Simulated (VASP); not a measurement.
Set up this calculation in VASP 6.6.1, as the native input.

```
Task                   : relaxation of cell and atoms
Functional             : PBE
Potentials or basis    : VASP PAW PBE potentials, release 64 (Cd, H)
Cutoff                 : 500 eV
k mesh                 : 12 × 12 × 6
Occupations            : gaussian, width 0.02 eV
Spin                   : no spin polarisation
Dipole correction      : no
Further INCAR settings : ALGO = Normal; EDIFF = 1e-07; IBRION = 2; EDIFFG = -0.01; NSW = 100; ISIF = 3
```

The structure of CdH2 lies in POSCAR:

```
CdH2
1.0
    3.1725797847      0.0000000000      0.0000000000
   -1.5862898924      2.7475346891      0.0000000000
    0.0000000000      0.0000000000      4.7301703375
Cd H
1 2
Direct
    0.0000000000      0.0000000000      0.0000000000
    0.3333333333      0.6666666667      0.2139864210
    0.6666666667      0.3333333333      0.7860135790
```

One way to write it, as run:

INCAR

```
PREC     = Accurate       # precision mode
ENCUT    = 500            # plane-wave cutoff, eV
EDIFF    = 1E-7           # SCF threshold, eV
ISMEAR   = 0              # smearing method
SIGMA    = 0.02           # smearing width, eV
LREAL    = F              # projectors in reciprocal space
LASPH    = T              # aspherical terms in the spheres
NELM     = 120            # most SCF steps
ALGO     = Normal         # electronic algorithm
ISIF     = 3              # what is computed and relaxed
LWAVE    = F              # write WAVECAR
LCHARG   = F              # write CHGCAR
GGA      = PE             # functional
IBRION   = 2              # ionic algorithm
NSW      = 100            # ionic steps
EDIFFG   = -0.01          # ionic threshold
GGA_COMPAT= F            
NELMIN   = 4
```

KPOINTS

```
regular mesh
0
Gamma
  12 12 6
```

Potentials or basis: VASP PAW PBE potentials, release 64 (Cd, H).

Launch:

```sh
$ cat potpaw_PBE.64/Cd/POTCAR potpaw_PBE.64/H/POTCAR > POTCAR
$ mpirun -np 1 vasp_std > vasp.out
```

Results of the run:

The relaxed volume is 14.29 Å³/atom, the relaxed cell is a = 3.169 Å, b = 3.169 Å, c = 4.931 Å, α = 90.00°, β = 90.00°, γ = 120.00° and the space group after relaxing (to 0.1 Å) is P-3m1 (No. 164). The energy gained by relaxing is 0.7 meV/atom. The ionic steps are 14. The pressure after relaxing is 0.1 GPa and the band gap on the k mesh is 1.56 eV (least direct gap 2.68 eV).

Wall time 3.9 min on 1 thread of Intel Xeon 8481C, with other jobs on the host, peak memory 0.2 GiB.
